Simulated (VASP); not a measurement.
# Sr (I4/mmm) in VASP: relaxation of cell and atoms with PBEsol

Aim: the relaxation of cell and atoms of Sr with PBEsol.

Everything below comes from runs of VASP 6.6.1. Logs are shortened: lines on timing, memory, paths and dates and some standing lists are left out, and cuts for length are marked.

**1. The cell of the first run**

Symmetry: I4/mmm, No. 139, tetragonal system. Conventional cell: a = 4.679 Å, b = 4.679 Å, c = 4.646 Å, α = 90.00°, β = 90.00°, γ = 90.00°. Sr (site symmetry 4/mmm) has 14 Sr at 4.04 to 4.68 Å within 5.3 Å.

This isn't the form of Sr at room conditions, which is fcc.

**2. Relaxation of cell and atoms, PBEsol**

File INCAR:

```
SYSTEM = Sr
  PREC = Accurate
  ENCUT = 600
  EDIFF = 1E-7
  ISMEAR = 0
  SIGMA = 0.1
  LREAL = .False.
  LASPH = .True.
  NELM = 80
  ALGO = Normal
  ISIF = 3
  LWAVE = .False.
  LCHARG = .False.
  GGA = PS
  IBRION = 2
  NSW = 80
  EDIFFG = -0.01
```

File KPOINTS:

```
regular mesh
0
Gamma
  12 12 12
  0 0 0
```

File POSCAR:

```
Sr
1.0
   -2.3392781351      2.3392781351      2.3230838746
    2.3392781351     -2.3392781351      2.3230838746
    2.3392781351      2.3392781351     -2.3230838746
Sr
1
Direct
    0.0000000000      0.0000000000      0.0000000000
```

Potentials or basis: VASP PAW PBE potentials, release 64 (Sr_sv).

Launch:

```bash
> cat potpaw_PBE.64/Sr_sv/POTCAR > POTCAR
> mpirun -np 1 vasp_std > vasp.out
```

OUTCAR:

```text
SYSTEM = Sr
   PREC = Accurate
   ENCUT = 600
   EDIFF = 1E-7
   ISMEAR = 0
   LREAL = .False.
   LASPH = .True.
   NELM = 80
   ISIF = 3
   GGA = PS
   IBRION = 2
   NSW = 80
   EDIFFG = -0.01

 ion  position               nearest neighbor table
   1  0.000  0.000  0.000-

  LATTYP: Found a body centered tetragonal cell.
 ALAT       =     4.6785562702
 C/A-ratio  =     0.9930772403

  Lattice vectors:

 A1 = (  -2.3392781351,   2.3392781351,   2.3230838746)
 A2 = (   2.3392781351,  -2.3392781351,   2.3230838746)
 A3 = (   2.3392781351,   2.3392781351,  -2.3230838746)

Analysis of symmetry for initial positions (statically):
=====================================================================
 Subroutine PRICEL returns:
 Original cell was already a primitive cell.

 Routine SETGRP: Setting up the symmetry group for a
 body centered tetragonal supercell.

 Subroutine GETGRP returns: Found 16 space group operations
 (whereof 16 operations were pure point group operations)
 out of a pool of 16 trial point group operations.

The static configuration has the point symmetry D_4h.

Analysis of symmetry for dynamics (positions and initial velocities):
=====================================================================
 Subroutine PRICEL returns:
 Original cell was already a primitive cell.

 Routine SETGRP: Setting up the symmetry group for a
 body centered tetragonal supercell.

 Subroutine GETGRP returns: Found 16 space group operations
 (whereof 16 operations were pure point group operations)
 out of a pool of 16 trial point group operations.

The dynamic configuration has the point symmetry D_4h.

 Subroutine INISYM returns: Found 16 space group operations
 (whereof 16 operations are pure point group operations),
 and found     1 'primitive' translations

----------------------------------------------------------------------------------------

                                     Primitive cell

  volume of cell :      50.8497

  direct lattice vectors                    reciprocal lattice vectors
    -2.339278135  2.339278135  2.323083875     0.000000000  0.213741151  0.215231144
     2.339278135 -2.339278135  2.323083875     0.213741151  0.000000000  0.215231144
     2.339278135  2.339278135 -2.323083875     0.213741151  0.213741151  0.000000000

  length of vectors
     4.042420448  4.042420448  4.042420448     0.303331048  0.303331048  0.302275634

  position of ions in fractional coordinates (direct lattice)
     0.000000000  0.000000000  0.000000000

  ion indices of the primitive-cell ions
   primitive index   ion index
                 1           1

----------------------------------------------------------------------------------------

 KPOINTS: regular mesh

Automatic generation of k-mesh.
 Grid dimensions read from file:
 generate k-points for:   12   12   12

 Generating k-lattice:

  Cartesian coordinates                     Fractional coordinates (reciprocal lattice)
     0.000000000  0.017811763  0.017935929     0.083333333  0.000000000  0.000000000
     0.017811763  0.000000000  0.017935929     0.000000000  0.083333333  0.000000000
     0.017811763  0.017811763  0.000000000     0.000000000  0.000000000  0.083333333

  Length of vectors
     0.025277587  0.025277587  0.025189636

  Shift w.r.t. Gamma in fractional coordinates (k-lattice)
     0.000000000  0.000000000  0.000000000

 Subroutine IBZKPT returns following result:
 ===========================================

 Found    163 irreducible k-points:

 Following reciprocal coordinates:
            Coordinates               Weight
  0.000000  0.000000  0.000000      1.000000
  0.083333  0.000000 -0.000000      8.000000
  0.166667  0.000000 -0.000000      8.000000
  0.250000  0.000000  0.000000      8.000000
  0.333333  0.000000 -0.000000      8.000000
  0.416667  0.000000 -0.000000      8.000000
[... 16 lines left out ...]
  0.500000  0.166667 -0.000000     16.000000
 -0.416667  0.166667  0.000000     16.000000
 [... further k-points ...]
   k-points           NKPTS =    163   k-points in BZ     NKDIM =    163   number of bands    NBANDS=      9
   number of dos      NEDOS =    301   number of ions     NIONS =      1
   total plane-waves  NPLWV =  32768
   dimension x,y,z NGX =    32 NGY =   32 NGZ =   32
   dimension x,y,z NGXF=    64 NGYF=   64 NGZF=   64
   ions per type =               1
   NGX,Y,Z   is equivalent  to a cutoff of  13.16, 13.16, 13.16 a.u.
   NGXF,Y,Z  is equivalent  to a cutoff of  26.32, 26.32, 26.32 a.u.
 SYSTEM =  Sr
   PREC   = accura    normal or accurate (medium, high low for compatibility)
   ISTART =      0    job   : 0-new  1-cont  2-samecut
   ICHARG =      2    charge: 1-file 2-atom 10-const
   ISPIN  =      1    spin polarized calculation?
   LNONCOLLINEAR =      F non collinear calculations
   LSORBIT =      F    spin-orbit coupling
   LASPH  =      T    aspherical Exc in radial PAW
   ENCUT  =  600.0 eV  44.10 Ry    6.64 a.u.   8.07  8.07  8.07*2*pi/ulx,y,z
   NELM   =     80;   NELMIN=  2; NELMDL= -5     # of ELM steps
   EDIFF  = 0.1E-06   stopping-criterion for ELM
   LREAL  =      F    real-space projection
   EDIFFG = -.1E-01   stopping-criterion for IOM
   NSW    =     80    number of steps for IOM
   IBRION =      2    ionic relax: 0-MD 1-quasi-New 2-CG
   NFREE  =      1    steps in history (QN), initial steepest desc. (CG)
   ISIF   =      3    stress and relaxation
   ISYM   =      2    0-nonsym 1-usesym 2-fastsym
   POTIM  = 0.5000    time-step for ionic-motion
   TEBEG  =    0.0;   TEEND  =   0.0 temperature during run
   PSTRESS=    0.0 pullay stress
   NELECT =      10.0000    total number of electrons
   NUPDOWN=      -1.0000    fix difference up-down
   EMIN   =  10.00;   EMAX   =-10.00  energy-range for DOS
   EFERMI =   0.00;   METHOD = LEGACY
   ISMEAR =     0;   SIGMA  =   0.10  broadening in eV -4-tet -1-fermi 0-gaus
   EFERMI_NEDOS =   21; number of points for ismear=-14 and -15
   IALGO  =     38    algorithm
   IMIX   =      4    mixing-type and parameters
     AMIX     =   0.40;   BMIX     =  1.00
     AMIX_MAG =   1.60;   BMIX_MAG =  1.00
  volume/ion in A,a.u.               =      50.85       343.15
  Fermi-wavevector in a.u.,A,eV,Ry     =   0.952018  1.799054 12.331489  0.906339
  Thomas-Fermi vector in A             =   2.080542
   LORBIT       =      0    0 simple, 1 ext, 2 COOP (PROOUT), +10 PAW based schemes
   GGA     = PS    functional components
   LHFCALC =     F    Hartree Fock is set to
   AEXX    =    0.0000 exact exchange contribution
   IVDW    =     0    specifies the selected vdW correction
   LEPSILON=     F    determine dielectric tensor
   LRPA    =     F    only Hartree local field effects (RPA)
 conjugate gradient relaxation of ions
 non-spin polarized calculation
 Gauss-broadening in eV      SIGMA  =   0.10
  energy-cutoff  :      600.00
  volume of cell :       50.85
 maximum number of plane-waves:      1721
   NGX = 17   NGY = 17   NGZ = 17

--------------------------------------- Ionic step        1  -------------------------------------------

 number of electron      10.0000000 magnetization

 Free energy of the ion-electron system (eV)
  ---------------------------------------------------
  ext. energy  EPLUGINS =         0.00000000
  ---------------------------------------------------
  free energy    TOTEN  =        -1.83949837 eV

  energy without entropy =       -1.83416291  energy(sigma->0) =       -1.83683064

------------------------ aborting loop because EDIFF is reached ----------------------------------------

  FORCE on cell =-STRESS in cart. coord.  units (eV):
  Direction    XX          YY          ZZ          XY          YZ          ZX
  --------------------------------------------------------------------------------------
  -------------------------------------------------------------------------------------
  Total        0.0066364      0.0066364      0.0174496      0.0000000      0.0000000      0.0000000
  in kB        0.2090997      0.2090997      0.5498037      0.0000000      0.0000000      0.0000000
  external PRESSURE =       0.3226677 kB  Pullay stress =       0.0000000 kB

 VOLUME and BASIS-vectors are now :
 -----------------------------------------------------------------------------
  energy-cutoff  :      600.00
  volume of cell :       50.85
      direct lattice vectors                 reciprocal lattice vectors
    -2.339278135  2.339278135  2.323083875     0.000000000  0.213741151  0.215231144
     2.339278135 -2.339278135  2.323083875     0.213741151  0.000000000  0.215231144
     2.339278135  2.339278135 -2.323083875     0.213741151  0.213741151  0.000000000

 POSITION                                       TOTAL-FORCE (eV/Angst)
 -----------------------------------------------------------------------------------
      0.00000      0.00000      0.00000         0.000000     -0.000000      0.000000
 -----------------------------------------------------------------------------------
    total drift:                               -0.000000      0.000000     -0.000000

  FREE ENERGIE OF THE ION-ELECTRON SYSTEM (eV)
  ---------------------------------------------------
  free  energy   TOTEN  =        -1.8394983739 eV

  energy  without entropy=       -1.8341629063  energy(sigma->0) =       -1.83683064

--------------------------------------- Ionic step        2  -------------------------------------------

 number of electron      10.0000000 magnetization

 Free energy of the ion-electron system (eV)
  ---------------------------------------------------
  ext. energy  EPLUGINS =         0.00000000
  ---------------------------------------------------
  free energy    TOTEN  =        -1.83951274 eV

  energy without entropy =       -1.83416412  energy(sigma->0) =       -1.83683843

 E-fermi :   1.7552     XC(G=0):  -7.6718

 val. band max:        1.7551960915   @ k =  -0.4167  -0.4167   0.2500
 cond. band min:       1.7688812466   @ k =  -0.4167  -0.4167   0.2500
 fundamental gap:      0.0136851550
 Fermi energy:         1.7552097379

 k-point     1 :       0.0000    0.0000    0.0000
  band No.  band energies     occupation
      1     -34.6213      2.00000
      2     -16.5045      2.00000
      3     -16.5042      2.00000
      4     -16.5042      2.00000
      5      -2.0085      2.00000
      6       4.1853      0.00000
      7       4.2257      0.00000
      8       4.2257      0.00000
      9       5.6316      0.00000

 k-point     2 :       0.0833    0.0000   -0.0000
  band No.  band energies     occupation
      1     -34.6198      2.00000
      2     -16.5227      2.00000
      3     -16.5101      2.00000
      4     -16.5044      2.00000
      5      -1.8802      2.00000
      6       4.0879      0.00000
      7       4.1448      0.00000
      8       4.3326      0.00000
      9       5.4856      0.00000

 k-point     3 :       0.1667    0.0000   -0.0000
  band No.  band energies     occupation
      1     -34.6157      2.00000
      2     -16.5723      2.00000
      3     -16.5261      2.00000
      4     -16.5046      2.00000
      5      -1.5095      2.00000
      6       3.8002      0.00000
      7       3.8063      0.00000
      8       4.7035      0.00000
      9       5.3240      0.00000
[... 229 lines left out ...]
 k-point    23 :       0.5000    0.1667   -0.0000
  band No.  band energies     occupation
      1     -34.5991      2.00000
      2     -16.7342      2.00000
      3     -16.6054      2.00000
      4     -16.5255      2.00000
      5       0.7281      2.00000
      6       2.2481      0.00000
      7       2.8501      0.00000
      8       5.3880      0.00000
      9       6.0634      0.00000

 k-point    24 :      -0.4167    0.1667    0.0000
  band No.  band energies     occupation
      1     -34.6026      2.00000
      2     -16.7048      2.00000
      3     -16.5817      2.00000
      4     -16.5237      2.00000
      5       0.0582      2.00000
      6       2.6131      0.00000
      7       3.0410      0.00000
      8       5.3010      0.00000
      9       6.0384      0.00000

 [... further k-points ...]

------------------------ aborting loop because EDIFF is reached ----------------------------------------

  FORCE on cell =-STRESS in cart. coord.  units (eV):
  Direction    XX          YY          ZZ          XY          YZ          ZX
  --------------------------------------------------------------------------------------
  -------------------------------------------------------------------------------------
  Total       -0.0000366     -0.0000366      0.0097089      0.0000000      0.0000000      0.0000000
  in kB       -0.0011517     -0.0011517      0.3054572      0.0000000      0.0000000      0.0000000
  external PRESSURE =       0.1010512 kB  Pullay stress =       0.0000000 kB

 VOLUME and BASIS-vectors are now :
 -----------------------------------------------------------------------------
  energy-cutoff  :      600.00
  volume of cell :       50.93
      direct lattice vectors                 reciprocal lattice vectors
    -2.340027071  2.340027071  2.325039482     0.000000000  0.213672742  0.215050112
     2.340027071 -2.340027071  2.325039482     0.213672742  0.000000000  0.215050112
     2.340027071  2.340027071 -2.325039482     0.213672742  0.213672742  0.000000000

 POSITION                                       TOTAL-FORCE (eV/Angst)
 -----------------------------------------------------------------------------------
      0.00000     -0.00000      0.00000         0.000000      0.000000      0.000000
 -----------------------------------------------------------------------------------
    total drift:                               -0.000000      0.000000      0.000000

  FREE ENERGIE OF THE ION-ELECTRON SYSTEM (eV)
  ---------------------------------------------------
  free  energy   TOTEN  =        -1.8395127440 eV

  energy  without entropy=       -1.8341641196  energy(sigma->0) =       -1.83683843

 reached required accuracy - stopping structural energy minimisation
```

It took 37 s on 1 thread of Intel Xeon 6975P-C (Granite Rapids), shared host; peak memory 0.25 GiB.

What came out:

```
Free energy                           : -1.8395 eV
Relaxed volume                        : 50.93 Å³/atom
Relaxed cell                          : a = 4.044 Å, b = 4.044 Å, c = 4.044 Å, α = 109.30°, β = 109.30°, γ = 109.82°
Space group after relaxing (to 0.1 Å) : Im-3m (No. 229)
Energy gained by relaxing             : 0.0 meV/atom
Ionic steps                           : 2
Pressure after relaxing               : 0.0 GPa
Band gap on the k mesh                : zero (bands 5 and 6 overlap by 0.59 eV)
```

Final structure:
```xyz
1
Lattice="-2.3400 2.3400 2.3250 2.3400 -2.3400 2.3250 2.3400 2.3400 -2.3250" Properties=species:S:1:pos:R:3 pbc="T T T"
Sr    0.0000    0.0000    0.0000
```

Caveat: the PAW data sets were made with another functional, which shifts forces and pressure a little.
